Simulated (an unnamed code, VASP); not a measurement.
Two plane-wave programs on SiGe7

```
Si Ge
1.0
     5.71845    0.00000    0.00000
     0.00000    5.71845    0.00000
     0.00000    0.00000    5.71845
Si Ge
1 7
Direct
  0.00000 0.00000 0.00000
  0.75330 0.75330 0.24670
  0.75330 0.24670 0.75330
  0.50000 0.50000 0.00000
  0.24670 0.75330 0.75330
  0.50000 0.00000 0.50000
  0.24670 0.24670 0.24670
  0.00000 0.50000 0.50000
```

Alike in both runs: functional PBE; k mesh 6 × 6 × 6; occupations gaussian, width 0.01 eV; no spin polarisation.

The unnamed code relaxed the structure, and its values are those at the end. VASP's run is a single point on that final structure, the one shown.

```csv
,VASP,unnamed code
version,VASP 6.6.1,unnamed code
potentials or method,"VASP PAW PBE potentials, release 64 (Si, Ge_d)","scalar-relativistic, plane waves, PAW"
plane-wave cutoff (eV),520,420
valence electrons in the cell,102,102
```

The unnamed code gave:

- gap on the k mesh at the Fermi level (eV): none
- pressure (GPa): 0.0
- rms of the force components (eV/Å): 0.003

Which values does VASP return?

gap on the k mesh at the Fermi level (eV): none; pressure (GPa): 0.0; rms of the force components (eV/Å): 0.001.

A gap of «none» marks a metal or a gap that the smearing closes.

Run times:

- unnamed code: 73 s of wall time on 1 thread of an Intel Xeon Platinum 8259CL (Skylake/Cascade Lake), started by `dft run input.yaml --threads 1 --pin off --max-ram 2560MiB --backend cpu --events-out ev --progress --plain --runs-dir out`.

Each time is that of a single run on a shared host, so it is rough. The unnamed code's time covers its whole relaxation, of 4 steps. The unnamed code was a development build. These times show the scale of the cost.
